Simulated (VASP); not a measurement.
Runs of VASP 6.6.1 on Au. The structure is that of space group P6_3/mmc (No. 194), or close to it. The cells are those of the table. This isn't the form of Au at room conditions, which is fcc.

```csv
cell,gap on the mesh (eV),pressure (GPa)
"a = 2.884, b = 2.884, c = 4.927 Å, angles 90.0, 90.0, 120.0°, 2 atoms",none,-6.3
"a = 2.784, b = 2.784, c = 4.831 Å, angles 90.0, 90.0, 120.0°, 2 atoms",none,(a)
"a = 2.973, b = 2.973, c = 5.296 Å, angles 90.0, 90.0, 120.0°, 2 atoms",none,-17.6
"a = 2.835, b = 2.835, c = 4.624 Å, angles 90.0, 90.0, 120.0°, 2 atoms",none,11.2
```

Alike in all rows: task single point; level PBEsol; potentials or basis VASP PAW PBE potentials, release 64 (Au); no spin polarisation; k mesh 18 × 18 × 10; cutoff (eV) 500; smearing gaussian 0.1 eV.

Q: Estimate the missing entries.

A: (a) 9.9.

Caveats: the PAW data sets were made with another functional, which shifts forces and pressure a little; spin-orbit coupling is left out, which moves the levels of the heavy elements; the cell stands under tension (at least some runs); the cell stands under pressure (at least some runs).

A k mesh can miss the band edges, and the runs leave out spin-orbit coupling on Au.

A gap of «none» marks levels without a gap at the run's occupations.

Time and hardware: 4 timed runs behind this (PBEsol single point; inputs of 2 atoms) needed 60 to 82 s of wall time each, on one MPI rank of Intel Xeon 8481C. Launch command: `mpirun -np 1 vasp_std > vasp.out`. The hosts were shared with other jobs, which can slow a run.
